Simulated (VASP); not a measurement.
A run of VASP 6.6.1 is set up as follows.

INCAR

```
PREC     = Accurate       # precision mode
ENCUT    = 500            # plane-wave cutoff, eV
EDIFF    = 1E-6           # SCF threshold, eV
ISMEAR   = 0              # smearing method
SIGMA    = 0.01           # smearing width, eV
LREAL    = False          # projectors in reciprocal space
LASPH    = True           # aspherical terms in the spheres
NELM     = 120            # most SCF steps
ALGO     = Normal         # electronic algorithm
ISIF     = 2              # what is computed and relaxed
LWAVE    = False          # write WAVECAR
LCHARG   = True           # write CHGCAR
GGA      = PE             # functional
LELF     = True           # ELF
LVHAR    = True         
NBANDS   = 16             # bands
GGA_COMPAT= False
```

KPOINTS

```
regular mesh
0
Gamma
  10 10 10
```

POSCAR

```
ZnS
1.0
    0.0000000000      2.7035304499      2.7035304499
    2.7035304499      0.0000000000      2.7035304499
    2.7035304499      2.7035304499      0.0000000000
Zn S
1 1
Direct
    0.2500000000      0.2500000000      0.2500000000
    0.0000000000      0.0000000000      0.0000000000
```

Potentials or basis: VASP PAW PBE potentials, release 64 (Zn, S).

Launch:

```console
$ cat potpaw_PBE.64/Zn/POTCAR potpaw_PBE.64/S/POTCAR > POTCAR
$ mpirun -np 1 vasp_std > vasp.out
```

(1) What does it give for the pressure?

(2) Estimate the band gap on the k mesh.

Answers

(1) 1.6 GPa.

(2) 2.11 eV.

The PBE single point behind this (2 atoms in its input) needed 22 s (wall time) on one MPI rank of Intel Xeon 8481C. The host was shared with other jobs.
